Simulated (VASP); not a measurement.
# Na2H (F222) in VASP: relaxation of cell and atoms with PBE

Aim: the relaxation of cell and atoms of Na2H with PBE.

All numbers are computed with VASP 6.6.1; they aren't measurements. Logs are shortened: lines on timing, memory, paths and dates and some standing lists are left out, and cuts for length are marked.

**1. The cell of the first run**

The structure is orthorhombic, space group F222 (No. 22). The conventional cell has a = 4.766 Å, b = 5.262 Å, c = 6.329 Å, α = 90.00°, β = 90.00°, γ = 90.00°. Na (site symmetry 2) has 2 H at 2.06 Å and 4 Na at 2.22 to 2.64 Å within 2.7 Å. Within 2.7 Å of H (site symmetry 222) lie 4 Na at 2.06 Å.

The cell was generated, and may not be a known phase.

**2. Relaxation of cell and atoms, PBE**

INCAR

```
SYSTEM = Na2H
ALGO = Normal
EDIFF = 1E-7
EDIFFG = -0.04
ENCUT = 1130
GGA = PE
GGA_COMPAT = .FALSE.
IBRION = 2
ISIF = 3
ISMEAR = 0
LASPH = .TRUE.
LCHARG = .FALSE.
LREAL = .FALSE.
LWAVE = .FALSE.
NELM = 120
NELMIN = 4
NSW = 90
PREC = Accurate
SIGMA = 0.1
```

KPOINTS

```
k-points
0
G
  6 6 6
  0 0 0
```

POSCAR

```
Na2H
1.0
    0.0000000000      2.6312190100      3.1647449500
    2.3829827300      0.0000000000      3.1647449500
    2.3829827300      2.6312190100      0.0000000000
Na H
2 1
Direct
    0.5167313900      0.9832686100      0.9832686100
    0.9832686100      0.5167313900      0.5167313900
    0.0000000000      0.0000000000      0.0000000000
```

Potentials or basis: VASP PAW PBE potentials, release 64 (Na_sv, H).

Command:

```bash
> cat potpaw_PBE.64/Na_sv/POTCAR potpaw_PBE.64/H/POTCAR > POTCAR
> mpirun -np 1 vasp_std > vasp.out
```

OUTCAR:

```text
SYSTEM = Na2H
   EDIFF = 1E-7
   EDIFFG = -0.04
   ENCUT = 1130
   GGA = PE
   IBRION = 2
   ISIF = 3
   ISMEAR = 0
   LASPH = .TRUE.
   LREAL = .FALSE.
   NELM = 120
   NELMIN = 4
   NSW = 90
   PREC = Accurate

 ion  position               nearest neighbor table
   1  0.517  0.983  0.983-
   2  0.983  0.517  0.517-
   3  0.000  0.000  0.000-

  LATTYP: Found a face centered orthorhombic cell.
 ALAT       =     4.7659654600
 B/A-ratio  =     1.1041704066
 C/A-ratio  =     1.3280603800

  Lattice vectors:

 A1 = (   0.0000000000,   2.6312190100,   3.1647449500)
 A2 = (   2.3829827300,   0.0000000000,   3.1647449500)
 A3 = (   2.3829827300,   2.6312190100,   0.0000000000)

Analysis of symmetry for initial positions (statically):
=====================================================================
 Subroutine PRICEL returns:
 Original cell was already a primitive cell.

 Routine SETGRP: Setting up the symmetry group for a
 face centered orthorhombic supercell.

 Subroutine GETGRP returns: Found  4 space group operations
 (whereof  4 operations were pure point group operations)
 out of a pool of  8 trial point group operations.

The static configuration has the point symmetry D_2 .

Analysis of symmetry for dynamics (positions and initial velocities):
=====================================================================
 Subroutine PRICEL returns:
 Original cell was already a primitive cell.

 Routine SETGRP: Setting up the symmetry group for a
 face centered orthorhombic supercell.

 Subroutine GETGRP returns: Found  4 space group operations
 (whereof  4 operations were pure point group operations)
 out of a pool of  8 trial point group operations.

The dynamic configuration has the point symmetry D_2 .

 Subroutine INISYM returns: Found  4 space group operations
 (whereof  4 operations are pure point group operations),
 and found     1 'primitive' translations

----------------------------------------------------------------------------------------

                                     Primitive cell

  volume of cell :      39.6868

  direct lattice vectors                    reciprocal lattice vectors
     0.000000000  2.631219010  3.164744950    -0.209821076  0.190025991  0.157990615
     2.382982730  0.000000000  3.164744950     0.209821076 -0.190025991  0.157990615
     2.382982730  2.631219010  0.000000000     0.209821076  0.190025991 -0.157990615

  length of vectors
     4.115692418  3.961592772  3.549918333     0.324184817  0.324184817  0.324184817

  position of ions in fractional coordinates (direct lattice)
     0.516731390  0.983268610  0.983268610
     0.983268610  0.516731390  0.516731390
     0.000000000  0.000000000  0.000000000

  ion indices of the primitive-cell ions
   primitive index   ion index
                 1           1
                 2           2
                 3           3

----------------------------------------------------------------------------------------

 KPOINTS: k-points

Automatic generation of k-mesh.
 Grid dimensions read from file:
 generate k-points for:    6    6    6

 Generating k-lattice:

  Cartesian coordinates                     Fractional coordinates (reciprocal lattice)
    -0.034970179  0.031670999  0.026331769     0.166666667  0.000000000  0.000000000
     0.034970179 -0.031670999  0.026331769     0.000000000  0.166666667  0.000000000
     0.034970179  0.031670999 -0.026331769     0.000000000  0.000000000  0.166666667

  Length of vectors
     0.054030803  0.054030803  0.054030803

  Shift w.r.t. Gamma in fractional coordinates (k-lattice)
     0.000000000  0.000000000  0.000000000

 Subroutine IBZKPT returns following result:
 ===========================================

 Found     46 irreducible k-points:

 Following reciprocal coordinates:
            Coordinates               Weight
  0.000000  0.000000  0.000000      1.000000
  0.166667  0.000000 -0.000000      8.000000
  0.333333  0.000000 -0.000000      8.000000
  0.500000 -0.000000 -0.000000      4.000000
  0.166667  0.166667  0.000000      2.000000
  0.333333  0.166667 -0.000000      8.000000
[... 16 lines left out ...]
 -0.166667  0.166667  0.166667      8.000000
  0.500000  0.333333  0.166667      4.000000
 [... further k-points ...]
   k-points           NKPTS =     46   k-points in BZ     NKDIM =     46   number of bands    NBANDS=     13
   number of dos      NEDOS =    301   number of ions     NIONS =      3
   total plane-waves  NPLWV =  92160
   dimension x,y,z NGX =    48 NGY =   48 NGZ =   40
   dimension x,y,z NGXF=    96 NGYF=   96 NGZF=   80
   ions per type =               2   1
   NGX,Y,Z   is equivalent  to a cutoff of  19.39, 20.14, 18.73 a.u.
   NGXF,Y,Z  is equivalent  to a cutoff of  38.78, 40.29, 37.46 a.u.
 SYSTEM =  Na2H
   PREC   = accura    normal or accurate (medium, high low for compatibility)
   ISTART =      0    job   : 0-new  1-cont  2-samecut
   ICHARG =      2    charge: 1-file 2-atom 10-const
   ISPIN  =      1    spin polarized calculation?
   LNONCOLLINEAR =      F non collinear calculations
   LSORBIT =      F    spin-orbit coupling
   LASPH  =      T    aspherical Exc in radial PAW
   ENCUT  = 1130.0 eV  83.05 Ry    9.11 a.u.  11.28 10.86  9.73*2*pi/ulx,y,z
   NELM   =    120;   NELMIN=  4; NELMDL= -5     # of ELM steps
   EDIFF  = 0.1E-06   stopping-criterion for ELM
   LREAL  =      F    real-space projection
   EDIFFG = -.4E-01   stopping-criterion for IOM
   NSW    =     90    number of steps for IOM
   IBRION =      2    ionic relax: 0-MD 1-quasi-New 2-CG
   NFREE  =      1    steps in history (QN), initial steepest desc. (CG)
   ISIF   =      3    stress and relaxation
   ISYM   =      2    0-nonsym 1-usesym 2-fastsym
   POTIM  = 0.5000    time-step for ionic-motion
   TEBEG  =    0.0;   TEEND  =   0.0 temperature during run
   PSTRESS=    0.0 pullay stress
   NELECT =      19.0000    total number of electrons
   NUPDOWN=      -1.0000    fix difference up-down
   EMIN   =  10.00;   EMAX   =-10.00  energy-range for DOS
   EFERMI =   0.00;   METHOD = LEGACY
   ISMEAR =     0;   SIGMA  =   0.10  broadening in eV -4-tet -1-fermi 0-gaus
   EFERMI_NEDOS =   21; number of points for ismear=-14 and -15
   IALGO  =     38    algorithm
   IMIX   =      4    mixing-type and parameters
     AMIX     =   0.40;   BMIX     =  1.00
     AMIX_MAG =   1.60;   BMIX_MAG =  1.00
  volume/ion in A,a.u.               =      13.23        89.27
  Fermi-wavevector in a.u.,A,eV,Ry     =   1.280689  2.420152 22.315806  1.640165
  Thomas-Fermi vector in A             =   2.413103
   LORBIT       =      0    0 simple, 1 ext, 2 COOP (PROOUT), +10 PAW based schemes
   GGA     = PE    functional components
   LHFCALC =     F    Hartree Fock is set to
   AEXX    =    0.0000 exact exchange contribution
   IVDW    =     0    specifies the selected vdW correction
   LEPSILON=     F    determine dielectric tensor
   LRPA    =     F    only Hartree local field effects (RPA)
 conjugate gradient relaxation of ions
 non-spin polarized calculation
 Gauss-broadening in eV      SIGMA  =   0.10
  energy-cutoff  :     1130.00
  volume of cell :       39.69
 maximum number of plane-waves:      3450
 NGX is ok and might be reduce to    48

--------------------------------------- Ionic step        1  -------------------------------------------

 number of electron      19.0000001 magnetization

 Free energy of the ion-electron system (eV)
  ---------------------------------------------------
  ext. energy  EPLUGINS =         0.00000000
  ---------------------------------------------------
  free energy    TOTEN  =        -3.70311357 eV

  energy without entropy =       -3.69304697  energy(sigma->0) =       -3.69808027

------------------------ aborting loop because EDIFF is reached ----------------------------------------

  FORCE on cell =-STRESS in cart. coord.  units (eV):
  Direction    XX          YY          ZZ          XY          YZ          ZX
  --------------------------------------------------------------------------------------
  -------------------------------------------------------------------------------------
  Total        6.1745221      5.6956847      1.6811586      0.0000000      0.0000000      0.0000000
  in kB      249.2684570    229.9375609     67.8691915      0.0000000      0.0000000      0.0000000
  external PRESSURE =     182.3584031 kB  Pullay stress =       0.0000000 kB
[... 92 lines left out ...]
  FREE ENERGIE OF THE ION-ELECTRON SYSTEM (eV)
  ---------------------------------------------------
  free  energy   TOTEN  =        -5.0120765193 eV

  energy  without entropy=       -5.0008840684  energy(sigma->0) =       -5.00648029

[... ionic steps 4 to 8 ...]

--------------------------------------- Ionic step        9  -------------------------------------------

 number of electron      19.0000006 magnetization

------------------------ aborting loop because EDIFF is reached ----------------------------------------
[... 69 lines left out ...]
--------------------------------------- Ionic step       11  -------------------------------------------

 number of electron      19.0000005 magnetization

 Free energy of the ion-electron system (eV)
  ---------------------------------------------------
  ext. energy  EPLUGINS =         0.00000000
  ---------------------------------------------------
  free energy    TOTEN  =        -5.18273606 eV

  energy without entropy =       -5.16919773  energy(sigma->0) =       -5.17596689

 E-fermi :   1.1111     XC(G=0):  -6.9088

 val. band max:        1.0873729504   @ k =   0.3333   0.5000   0.1667
 cond. band min:       1.1190610766   @ k =  -0.3333   0.3333   0.0000
 fundamental gap:      0.0316881262
 Fermi energy:         1.1111204528

 k-point     1 :       0.0000    0.0000    0.0000
  band No.  band energies     occupation
      1     -52.0640      2.00000
      2     -52.0509      2.00000
      3     -24.0347      2.00000
      4     -24.0114      2.00000
      5     -24.0046      2.00000
      6     -23.9816      2.00000
      7     -23.9181      2.00000
      8     -23.9164      2.00000
      9      -3.9632      2.00000
     10       2.0934      0.00000
     11       7.3556      0.00000
     12       7.3778      0.00000
     13       7.4060      0.00000
[... 354 lines left out ...]
  band No.  band energies     occupation
      1     -52.0596      2.00000
      2     -52.0550      2.00000
      3     -24.0418      2.00000
      4     -24.0198      2.00000
      5     -23.9786      2.00000
      6     -23.9747      2.00000
      7     -23.9537      2.00000
      8     -23.9083      2.00000
      9      -2.6782      2.00000
     10       1.1547      0.53755
     11       2.8539      0.00000
     12       3.9560      0.00000
     13       7.0495      0.00000

 [... further k-points ...]

------------------------ aborting loop because EDIFF is reached ----------------------------------------

  FORCE on cell =-STRESS in cart. coord.  units (eV):
  Direction    XX          YY          ZZ          XY          YZ          ZX
  --------------------------------------------------------------------------------------
  -------------------------------------------------------------------------------------
  Total        0.0365577      0.0681224     -0.0602806      0.0000000      0.0000000      0.0000000
  in kB        0.8621736      1.6065956     -1.4216537      0.0000000      0.0000000      0.0000000
  external PRESSURE =       0.3490385 kB  Pullay stress =       0.0000000 kB
[... 18 lines left out ...]
  FREE ENERGIE OF THE ION-ELECTRON SYSTEM (eV)
  ---------------------------------------------------
  free  energy   TOTEN  =        -5.1827360580 eV

  energy  without entropy=       -5.1691977280  energy(sigma->0) =       -5.17596689

 reached required accuracy - stopping structural energy minimisation
```

Wall time 17 min (1 thread of Intel Xeon Platinum 8259CL at 2.50GHz (Skylake/Cascade Lake), shared host); peak memory 0.32 GiB.

Results:

```yaml
Free_energy: -5.1827 eV
Relaxed_volume: 22.65 Å³/atom
Relaxed_cell: a = 4.579 Å, b = 4.593 Å, c = 4.569 Å, α = 59.96°, β = 60.27°, γ = 59.77°
Space_group_after_relaxing_to_0.1_Å: I4/mmm (No. 139)
Energy_gained_by_relaxing: 493.2 meV/atom
Ionic_steps: 11
Pressure_after_relaxing: 0.0 GPa
Largest_force_after_relaxing: 0.017 eV/Å
Band_gap_on_the_k_mesh: zero (an odd number of electrons rules out a gap without spin polarisation)
```

Forces in eV/Å, atoms in the order of the input:
```
Na  -0.017  0.000  0.000
Na   0.017  0.000  0.000
H    0.000  0.000  0.000
```

Stress tensor (GPa, compression positive):
```
 0.09  0.00  0.00
 0.00  0.16  0.00
 0.00  0.00 -0.14
```

Step by step:
| step | energy change (eV) | largest force (eV/Å) | pressure (GPa) | volume (Å³) |
| --- | --- | --- | --- | --- |
| 1 | 0.0000 | 0.6182 | 18.24 | 39.69 |
| 2 | -0.8725 | 0.2845 | 7.62 | 48.91 |
| 3 | -1.3090 | 0.0842 | 2.27 | 60.65 |
| 4 | -1.0318 | 0.0886 | -6.77 | 88.94 |
| 5 | -1.3939 | 0.0019 | 0.75 | 66.47 |
| 6 | -1.4144 | 0.0336 | -0.53 | 71.59 |
| 7 | -1.4564 | 0.0265 | -0.64 | 71.23 |
| 8 | -1.4721 | 0.0209 | -0.84 | 70.74 |
| 9 | -1.4721 | 0.0216 | -0.84 | 70.78 |
| 10 | -1.4792 | 0.0184 | -0.19 | 68.63 |
| 11 | -1.4796 | 0.0171 | 0.03 | 67.94 |

Final structure:
```
Na H
1.0
     0.00000    3.22105    3.25385
     3.24092    0.00000    3.25385
     3.24092    3.22105    0.00000
Na H
2 1
Direct
  0.49859 0.00141 0.00141
  0.00141 0.49859 0.49859
  0.00000 0.00000 0.00000
```

Levels at points of the mesh, in eV from the Fermi level:
| k point | band 6 | band 7 | band 8 | band 9 | band 10 | band 11 | band 12 | band 13 |
| --- | --- | --- | --- | --- | --- | --- | --- | --- |
| (0.00, 0.00, 0.00) | -25.09 | -25.03 | -25.03 | -5.07 | 0.98 | 6.24 | 6.27 | 6.29 |
| (0.50, 0.00, 0.00) | -25.11 | -25.04 | -25.04 | -3.78 | -0.86 | 2.65 | 5.28 | 5.55 |
| (0.50, 0.50, 0.00) | -25.08 | -25.07 | -25.00 | -3.40 | 0.15 | 1.51 | 3.13 | 3.37 |
| (0.50, 0.00, 0.50) | -25.09 | -25.07 | -25.00 | -3.38 | 0.24 | 1.49 | 3.09 | 3.28 |
| (0.00, 0.50, 0.50) | -25.08 | -25.02 | -25.02 | -3.49 | -0.10 | 1.71 | 3.09 | 3.12 |

Caveat: the volume moved by over 15 % at a fixed basis, so the end points are rough.

The gap in the log of VASP goes by the Fermi energy; the results here count the filled bands.